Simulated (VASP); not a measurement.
Set up this calculation in VASP 6.6.1, as the native input.

```
Task                   : relaxation of cell and atoms
Functional             : r2SCAN
Potentials or basis    : VASP PAW PBE potentials, release 64 (Ga_d, N)
Cutoff                 : 660 eV
k mesh                 : 7 × 7 × 7
Occupations            : gaussian, width 0.01 eV
Spin                   : no spin polarisation
Target pressure        : 20 GPa
Dipole correction      : no
Further INCAR settings : ALGO = Normal; EDIFF = 1e-07; IBRION = 2; EDIFFG = -0.01; NSW = 80; ISIF = 3
```

Crystal: GaN.

```xyz
2
Lattice="3.1869 0.0000 0.0000 1.5935 2.7600 0.0000 1.5935 0.9200 2.6021" Properties=species:S:1:pos:R:3 pbc="T T T"
Ga    0.0000    0.0000    0.0000
N     4.7804    2.7600    1.9516
```

The input as run:

POSCAR

```
GaN
1.0
    3.1869310000      0.0000000000      0.0000000000
    1.5934655000      2.7599632061      0.0000000000
    1.5934655000      0.9199877354      2.6021182652
Ga N
1 1
Direct
    0.0000000000      0.0000000000      0.0000000000
    0.7500000000      0.7500000000      0.7500000000
```

INCAR.step1

```
PREC = Accurate
ENCUT = 660
ISMEAR = 0
SIGMA = 0.01
LREAL = F
LASPH = T
NELM = 120
GGA = PE
ALGO = Normal
EDIFF = 1E-5
LWAVE = T
LCHARG = F
GGA_COMPAT = F
IBRION = 2
ISIF = 3
EDIFFG = -0.005
NELMIN = 4
NSW = 100
```

INCAR.step2

```
PREC = Accurate
ENCUT = 660
EDIFF = 1E-7
ISMEAR = 0
SIGMA = 0.01
LREAL = F
LASPH = T
NELM = 120
ALGO = Normal
ISIF = 3
LWAVE = F
LCHARG = F
METAGGA = R2SCAN
LMIXTAU = T
IBRION = 2
NSW = 80
EDIFFG = -0.01
PSTRESS = 200.0
ISTART = 1
GGA_COMPAT = F
NELMIN = 4
```

KPOINTS

```
regular mesh
0
Gamma
  7 7 7
```

Potentials or basis: VASP PAW PBE potentials, release 64 (Ga_d, N).

Command:

```sh
$ cat potpaw_PBE.64/Ga_d/POTCAR potpaw_PBE.64/N/POTCAR > POTCAR
$ cp INCAR.step1 INCAR
$ mpirun -np 1 vasp_std > vasp.out
$ cp INCAR.step2 INCAR
$ mpirun -np 1 vasp_std > vasp.out
```

It gave:

| Item | Value |
| --- | --- |
| Relaxed volume | 10.51 Å³/atom |
| Relaxed cell | a = 3.097 Å, b = 3.097 Å, c = 3.097 Å, α = 60.00°, β = 60.00°, γ = 60.00° |
| Space group after relaxing (to 0.1 Å) | F-43m (No. 216) |
| Energy change on relaxing (the run minimises the enthalpy) | +53.6 meV/atom |
| Ionic steps | 4 |
| Pressure after relaxing | 19.9 GPa |
| Band gap on the k mesh | 2.69 eV |

Caveat: the cell is relaxed towards a set pressure, so the run minimises the enthalpy, not the energy; the PAW data sets were made with another functional, which shifts forces and pressure a little.

It took 7 min on 1 thread of Intel Xeon 8481C (shared host), peak memory 0.18 GiB.
